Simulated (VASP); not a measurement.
**SrMg: electric field gradients with LDA**

Crystal: SrMg.

```
CELL_PARAMETERS angstrom
3.90000 -0.03900 -0.03900
-0.03900 3.90000 -0.03900
-0.03900 -0.03900 3.90000
ATOMIC_POSITIONS crystal
Sr 0.50000 0.50000 0.50000
Mg 0.00000 0.00000 0.00000
```

This cell differs from its parent crystal: equal xy, yz and zx shear strains of -2 %.

* Program: VASP 6.6.1
* Task: electric field gradients
* Functional: LDA
* Potentials or basis: VASP PAW LDA potentials, release 64 (Sr_sv, Mg)
* Cutoff: 520 eV
* k mesh: 9 × 9 × 9
* Occupations: fermi-dirac, width 0.05 eV
* Spin: no spin polarisation
* Dipole correction: no
* Further INCAR settings: ALGO = Normal; EDIFF = 1e-08; NBANDS = 13

| Quantity | Value |
| --- | --- |
| Pressure | 3.3 GPa |
| Band gap on the k mesh | zero (bands 6 and 7 overlap by 1.40 eV) |
| Largest electric field gradient by atom | Sr +1.8; Mg +1.3 V/Å² |

Stress tensor (GPa, compression positive):
```
3.33 0.65 0.65
0.65 3.33 0.65
0.65 0.65 3.33
```

Levels at points of the mesh, in eV from the Fermi level:
| k point | band 3 | band 4 | band 5 | band 6 | band 7 | band 8 | band 9 | band 10 |
| --- | --- | --- | --- | --- | --- | --- | --- | --- |
| (0.00, 0.00, 0.00) | -17.45 | -17.45 | -5.26 | 0.61 | 0.61 | 4.45 | 4.45 | 4.46 |

Electric field gradients, principal values (V/Å²):
```csv
atom,least,middle,greatest (by size)
1 Sr,-0.902,-0.902,1.804
2 Mg,-0.632,-0.632,1.265
```

It took 38 s on 1 thread of AMD EPYC 7R13 Processor (Zen 3) (shared host), peak memory 0.17 GiB.

Caveat: the cell differs from its parent crystal (equal xy, yz and zx shear strains of -2 %); the cell stands under pressure; without QUAD_EFG the Cq values of the log hold for a quadrupole moment of 1 mb, not for the nuclei.
